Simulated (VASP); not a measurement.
# Ge8Rh7 (a cell with a defect) in VASP: single point with PBE

Aim: the single point of Ge8Rh7 (a cell with a defect) with PBE.

Program: VASP 6.6.1. These are calculated values, not measurements. Logs are shortened: lines on timing, memory, paths and dates and some standing lists are left out, and cuts for length are marked.

**1. The cell of the first run**

The cell holds a defect, 15 atoms: a = 6.433 Å, b = 5.659 Å, c = 6.453 Å, α = 90.00°, β = 90.00°, γ = 90.00°.

**2. Single point, PBE**

Input file INCAR:

```
  PREC = Accurate
  ENCUT = 410
  EDIFF = 1E-6
  ISMEAR = -1
  SIGMA = 0.05
  LREAL = False
  LASPH = True
  NELM = 120
  ALGO = Normal
  ISIF = 2
  LWAVE = False
  LCHARG = False
  GGA = PE
  NBANDS = 122
  GGA_COMPAT = False
```

Input file KPOINTS:

```
Automatic mesh
0
Gamma
  2 3 2
```

Input file POSCAR:

```
Ge8Rh7
1.0
    6.4329100000      0.0000000000      0.0000000000
    0.0000000000      5.6585780000      0.0000000000
    0.0000000000      0.0000000000      6.4527640000
Rh Ge
7 8
Direct
    0.2018378930      0.0032575322      0.1254783222
    0.8013107598      0.9981573109      0.3836752747
    0.6970125495      0.4944655707      0.3779347889
    0.2001245160      0.0058963577      0.6253368324
    0.8013277039      0.9981691513      0.8671335260
    0.6970224984      0.4944600923      0.8729287171
    0.3018537489      0.5006922234      0.1254253216
    0.5661408290      0.1808857278      0.1253992863
    0.4299729050      0.7982562050      0.3852801683
    0.0708713475      0.3134824686      0.3849206325
    0.9330861150      0.6952015153      0.1254154034
    0.5435903813      0.2078264186      0.6254135437
    0.4299337314      0.7982689290      0.8655662907
    0.0709898009      0.3135151623      0.8658317583
    0.9410333737      0.6886633002      0.6254285760
```

Potentials or basis: VASP PAW PBE potentials, release 64 (Rh_pv, Ge_d).

Run with:

```
> cat potpaw_PBE.64/Rh_pv/POTCAR potpaw_PBE.64/Ge_d/POTCAR > POTCAR
> mpirun -np 1 vasp_std > vasp.out
```

OUTCAR:

```text
PREC = Accurate
   ENCUT = 410
   EDIFF = 1E-6
   ISMEAR = -1
   LREAL = False
   LASPH = True
   NELM = 120
   ISIF = 2
   GGA = PE

 ion  position               nearest neighbor table
   1  0.202  0.003  0.125-  11 2.46   9 2.51  13 2.51   8 2.55  10 2.57  14 2.57   7 2.89   7 2.92
                             2 3.07   5 3.07   4 3.23   4 3.23
   2  0.801  0.998  0.384-   8 2.48  10 2.49  15 2.51  11 2.54  12 2.57   9 2.64   3 2.89   3 2.93
                             4 3.00   1 3.07   5 3.12   5 3.33
   3  0.697  0.494  0.378-   9 2.43  12 2.48  15 2.49  11 2.50   8 2.55  10 2.61   2 2.89   2 2.93
                             7 3.02   6 3.19   6 3.26
   4  0.200  0.006  0.625-   9 2.44  13 2.44  15 2.45  10 2.48  14 2.48  12 2.49   2 3.00   5 3.00
                             1 3.23   1 3.23
   5  0.801  0.998  0.867-   8 2.48  14 2.49  15 2.51  11 2.54  12 2.57  13 2.64   6 2.89   6 2.93
                             4 3.00   1 3.07   2 3.12   2 3.33
   6  0.697  0.494  0.873-  13 2.43  12 2.48  15 2.49  11 2.50   8 2.55  14 2.61   5 2.89   5 2.93
                             7 3.02   3 3.19   3 3.26
   7  0.302  0.501  0.125-  14 2.48  10 2.48   8 2.48  13 2.52   9 2.52  11 2.62   1 2.89   1 2.92
                             3 3.02   6 3.02
   8  0.566  0.181  0.125-   5 2.48   2 2.48   7 2.48   1 2.55   6 2.55   3 2.55  13 2.88   9 2.88

   9  0.430  0.798  0.385-   3 2.43   4 2.44   1 2.51   7 2.52   2 2.64   8 2.88  12 2.88
  10  0.071  0.313  0.385-   4 2.48   7 2.48   2 2.49   1 2.57   3 2.61  15 2.76  11 2.87
  11  0.933  0.695  0.125-   1 2.46   6 2.50   3 2.50   2 2.54   5 2.54   7 2.62  10 2.87  14 2.87

  12  0.544  0.208  0.625-   3 2.48   6 2.48   4 2.49   5 2.57   2 2.57   9 2.88  13 2.88
  13  0.430  0.798  0.866-   6 2.43   4 2.44   1 2.51   7 2.52   5 2.64   8 2.88  12 2.88
  14  0.071  0.314  0.866-   4 2.48   7 2.48   5 2.49   1 2.57   6 2.61  15 2.76  11 2.87
  15  0.941  0.689  0.625-   4 2.45   6 2.49   3 2.49   5 2.51   2 2.51  14 2.76  10 2.76

  LATTYP: Found a simple orthorhombic cell.
 ALAT       =     5.6585780000
 B/A-ratio  =     1.1368421536
 C/A-ratio  =     1.1403508090

  Lattice vectors:

 A1 = (   0.0000000000,  -5.6585780000,   0.0000000000)
 A2 = (   6.4329100000,   0.0000000000,   0.0000000000)
 A3 = (   0.0000000000,   0.0000000000,   6.4527640000)

Analysis of symmetry for initial positions (statically):
=====================================================================
 Subroutine PRICEL returns:
 Original cell was already a primitive cell.

 Routine SETGRP: Setting up the symmetry group for a
 simple orthorhombic supercell.

 Subroutine GETGRP returns: Found  1 space group operations
 (whereof  1 operations were pure point group operations)
 out of a pool of  8 trial point group operations.

The static configuration has the point symmetry C_1 .

Analysis of symmetry for dynamics (positions and initial velocities):
=====================================================================
 Subroutine PRICEL returns:
 Original cell was already a primitive cell.

 Routine SETGRP: Setting up the symmetry group for a
 simple orthorhombic supercell.

 Subroutine GETGRP returns: Found  1 space group operations
 (whereof  1 operations were pure point group operations)
 out of a pool of  8 trial point group operations.

The dynamic configuration has the point symmetry C_1 .

 Subroutine INISYM returns: Found  1 space group operations
 (whereof  1 operations are pure point group operations),
 and found     1 'primitive' translations

----------------------------------------------------------------------------------------

                                     Primitive cell

  volume of cell :     234.8879

  direct lattice vectors                    reciprocal lattice vectors
     6.432910000  0.000000000  0.000000000     0.155450644  0.000000000  0.000000000
     0.000000000  5.658578000  0.000000000     0.000000000  0.176722845  0.000000000
     0.000000000  0.000000000  6.452764000     0.000000000  0.000000000  0.154972350

  length of vectors
     6.432910000  5.658578000  6.452764000     0.155450644  0.176722845  0.154972350

  position of ions in fractional coordinates (direct lattice)
     0.201837893  0.003257532  0.125478322
     0.801310760  0.998157311  0.383675275
     0.697012550  0.494465571  0.377934789
     0.200124516  0.005896358  0.625336832
     0.801327704  0.998169151  0.867133526
     0.697022498  0.494460092  0.872928717
     0.301853749  0.500692223  0.125425322
     0.566140829  0.180885728  0.125399286
     0.429972905  0.798256205  0.385280168
     0.070871348  0.313482469  0.384920632
     0.933086115  0.695201515  0.125415403
     0.543590381  0.207826419  0.625413544
     0.429933731  0.798268929  0.865566291
     0.070989801  0.313515162  0.865831758
     0.941033374  0.688663300  0.625428576

  ion indices of the primitive-cell ions
   primitive index   ion index
                 1           1
                 2           2
                 3           3
                 4           4
                 5           5
                 6           6
                 7           7
                 8           8
                 9           9
                10          10
                11          11
                12          12
                13          13
                14          14
                15          15

----------------------------------------------------------------------------------------

 KPOINTS: Automatic mesh

Automatic generation of k-mesh.
 Grid dimensions read from file:
 generate k-points for:    2    3    2

 Generating k-lattice:

  Cartesian coordinates                     Fractional coordinates (reciprocal lattice)
     0.077725322  0.000000000  0.000000000     0.500000000  0.000000000  0.000000000
     0.000000000  0.058907615  0.000000000     0.000000000  0.333333333  0.000000000
     0.000000000  0.000000000  0.077486175     0.000000000  0.000000000  0.500000000

  Length of vectors
     0.077725322  0.058907615  0.077486175

  Shift w.r.t. Gamma in fractional coordinates (k-lattice)
     0.000000000  0.000000000  0.000000000

 Subroutine IBZKPT returns following result:
 ===========================================

 Found      8 irreducible k-points:

 Following reciprocal coordinates:
            Coordinates               Weight
  0.000000  0.000000  0.000000      1.000000
  0.500000  0.000000  0.000000      1.000000
  0.000000  0.333333  0.000000      2.000000
  0.500000  0.333333  0.000000      2.000000
  0.000000  0.000000  0.500000      1.000000
  0.500000  0.000000  0.500000      1.000000
  0.000000  0.333333  0.500000      2.000000
  0.500000  0.333333  0.500000      2.000000
   k-points           NKPTS =      8   k-points in BZ     NKDIM =      8   number of bands    NBANDS=    122
   number of dos      NEDOS =    301   number of ions     NIONS =     15
   total plane-waves  NPLWV =  80640
   dimension x,y,z NGX =    42 NGY =   40 NGZ =   48
   dimension x,y,z NGXF=    84 NGYF=   80 NGZF=   96
   ions per type =               7   8
   NGX,Y,Z   is equivalent  to a cutoff of  10.85, 11.75, 12.37 a.u.
   NGXF,Y,Z  is equivalent  to a cutoff of  21.71, 23.50, 24.73 a.u.
 SYSTEM =  unknown system
   PREC   = accura    normal or accurate (medium, high low for compatibility)
   ISTART =      0    job   : 0-new  1-cont  2-samecut
   ICHARG =      2    charge: 1-file 2-atom 10-const
   ISPIN  =      1    spin polarized calculation?
   LNONCOLLINEAR =      F non collinear calculations
   LSORBIT =      F    spin-orbit coupling
   LASPH  =      T    aspherical Exc in radial PAW
   ENCUT  =  410.0 eV  30.13 Ry    5.49 a.u.  10.62  9.34 10.65*2*pi/ulx,y,z
   NELM   =    120;   NELMIN=  2; NELMDL= -5     # of ELM steps
   EDIFF  = 0.1E-05   stopping-criterion for ELM
   LREAL  =      F    real-space projection
   EDIFFG = 0.1E-04   stopping-criterion for IOM
   NSW    =      0    number of steps for IOM
   IBRION =     -1    ionic relax: 0-MD 1-quasi-New 2-CG
   NFREE  =      0    steps in history (QN), initial steepest desc. (CG)
   ISIF   =      2    stress and relaxation
   ISYM   =      2    0-nonsym 1-usesym 2-fastsym
   POTIM  = 0.5000    time-step for ionic-motion
   TEBEG  =    0.0;   TEEND  =   0.0 temperature during run
   PSTRESS=    0.0 pullay stress
   NELECT =     217.0000    total number of electrons
   NUPDOWN=      -1.0000    fix difference up-down
   EMIN   =  10.00;   EMAX   =-10.00  energy-range for DOS
   EFERMI =   0.00;   METHOD = LEGACY
   ISMEAR =    -1;   SIGMA  =   0.05  broadening in eV -4-tet -1-fermi 0-gaus
   EFERMI_NEDOS =   21; number of points for ismear=-14 and -15
   IALGO  =     38    algorithm
   IMIX   =      4    mixing-type and parameters
     AMIX     =   0.40;   BMIX     =  1.00
     AMIX_MAG =   1.60;   BMIX_MAG =  1.00
  volume/ion in A,a.u.               =      15.66       105.67
  Fermi-wavevector in a.u.,A,eV,Ry     =   1.594439  3.013053 34.589214  2.542235
  Thomas-Fermi vector in A             =   2.692513
   LORBIT       =      0    0 simple, 1 ext, 2 COOP (PROOUT), +10 PAW based schemes
   GGA     = PE    functional components
   LHFCALC =     F    Hartree Fock is set to
   AEXX    =    0.0000 exact exchange contribution
   IVDW    =     0    specifies the selected vdW correction
   LEPSILON=     F    determine dielectric tensor
   LRPA    =     F    only Hartree local field effects (RPA)
 non-spin polarized calculation
  energy-cutoff  :      410.00
  volume of cell :      234.89
 maximum number of plane-waves:      4454
   NGX = 21   NGY = 19   NGZ = 21

 number of electron     216.9999941 magnetization

 Free energy of the ion-electron system (eV)
  ---------------------------------------------------
  ext. energy  EPLUGINS =         0.00000000
  ---------------------------------------------------
  free energy    TOTEN  =       -93.46496415 eV

  energy without entropy =      -93.38984275  energy(sigma->0) =      -93.42740345

 E-fermi :   8.9467     XC(G=0): -12.5445

 val. band max:        8.9446177048   @ k =   0.0000   0.0000   0.5000
 cond. band min:       8.9817156155   @ k =   0.5000   0.3333   0.5000
 fundamental gap:      0.0370979107
 Fermi energy:         8.9466917650

 k-point     1 :       0.0000    0.0000    0.0000
  band No.  band energies     occupation
      1     -37.4771      2.00000
      2     -37.4746      2.00000
      3     -37.4686      2.00000
      4     -37.4661      2.00000
      5     -37.4092      2.00000
      6     -37.3852      2.00000
[... 112 lines left out ...]
    119      12.4122      0.00000
    120      12.9917      0.00000

 k-point     2 :       0.5000    0.0000    0.0000
  band No.  band energies     occupation
      1     -37.4760      2.00000
      2     -37.4725      2.00000
      3     -37.4712      2.00000
      4     -37.4661      2.00000
      5     -37.4085      2.00000
      6     -37.3854      2.00000
[... 734 lines left out ...]
      3     -37.4421      2.00000
      4     -37.4382      2.00000
      5     -37.4014      2.00000
      6     -37.3886      2.00000
[... 112 lines left out ...]
    119      12.0160      0.00000
    120      12.1166      0.00000
 [bands above 120 left out]

------------------------ aborting loop because EDIFF is reached ----------------------------------------

  FORCE on cell =-STRESS in cart. coord.  units (eV):
  Direction    XX          YY          ZZ          XY          YZ          ZX
  --------------------------------------------------------------------------------------
  -------------------------------------------------------------------------------------
  Total        3.7269369      6.8388381      8.4476213     -0.4391892      0.0027287     -0.0021441
  in kB       25.4215518     46.6479260     57.6214859     -2.9957229      0.0186126     -0.0146247
  external PRESSURE =      43.2303212 kB  Pullay stress =       0.0000000 kB

 VOLUME and BASIS-vectors are now :
 -----------------------------------------------------------------------------
  energy-cutoff  :      410.00
  volume of cell :      234.89
      direct lattice vectors                 reciprocal lattice vectors
     6.432910000  0.000000000  0.000000000     0.155450644  0.000000000  0.000000000
     0.000000000  5.658578000  0.000000000     0.000000000  0.176722845  0.000000000
     0.000000000  0.000000000  6.452764000     0.000000000  0.000000000  0.154972350

 POSITION                                       TOTAL-FORCE (eV/Angst)
 -----------------------------------------------------------------------------------
      1.29841      0.01843      0.80968        -0.008959      0.007542     -0.001917
      5.15476      5.64815      2.47577         0.001124      0.000242      0.002371
      4.48382      2.79797      2.43872        -0.004355     -0.001892     -0.004599
      1.28738      0.03336      4.03515        -0.003910      0.003773      0.002845
      5.15487      5.64822      5.59541         0.002821      0.001603     -0.001569
      4.48388      2.79794      5.63280        -0.005697     -0.000611      0.002763
      1.94180      2.83321      0.80934         0.006532     -0.005977     -0.000220
      3.64193      1.02356      0.80917        -0.001869     -0.004983      0.001058
      2.76598      4.51699      2.48612         0.002825     -0.000968      0.008215
      0.45591      1.77387      2.48380         0.000207      0.015034      0.009009
      6.00246      3.93385      0.80928         0.004327     -0.010404      0.000106
      3.49687      1.17600      4.03565        -0.011733     -0.001751     -0.000063
      2.76573      4.51707      5.58530         0.002110      0.000141     -0.009112
      0.45667      1.77405      5.58701        -0.001541      0.011980     -0.008298
      6.05358      3.89685      4.03574         0.018116     -0.013728     -0.000588
 -----------------------------------------------------------------------------------
    total drift:                                0.000917     -0.000552      0.000685

  FREE ENERGIE OF THE ION-ELECTRON SYSTEM (eV)
  ---------------------------------------------------
  free  energy   TOTEN  =       -93.4649641476 eV

  energy  without entropy=      -93.3898427545  energy(sigma->0) =      -93.42740345
```

Wall time 6.1 min (1 thread of Intel Xeon 8481C, shared host); peak memory 0.33 GiB.

What came out:

```
Free energy            : -93.4650 eV
Pressure               : 4.3 GPa
Largest force          : 0.023 eV/Å
Band gap on the k mesh : zero (an odd number of electrons rules out a gap without spin polarisation)
```

Forces on the atoms (eV/Å):
```
Rh  -0.009  0.008 -0.002
Rh   0.001  0.000  0.002
Rh  -0.004 -0.002 -0.005
Rh  -0.004  0.004  0.003
Rh   0.003  0.002 -0.002
Rh  -0.006 -0.001  0.003
Rh   0.007 -0.006  0.000
Ge  -0.002 -0.005  0.001
Ge   0.003 -0.001  0.008
Ge   0.000  0.015  0.009
Ge   0.004 -0.010  0.000
Ge  -0.012 -0.002  0.000
Ge   0.002  0.000 -0.009
Ge  -0.002  0.012 -0.008
Ge   0.018 -0.014 -0.001
```

Caveat: the k points lie up to 0.49 Å⁻¹ apart, too coarse for converged energies and pressures of a metal; an odd number of electrons without spin polarisation forces a metal; a magnetic or distorted state may lie lower.

The gap in the log of VASP goes by the Fermi energy; the results here count the filled bands.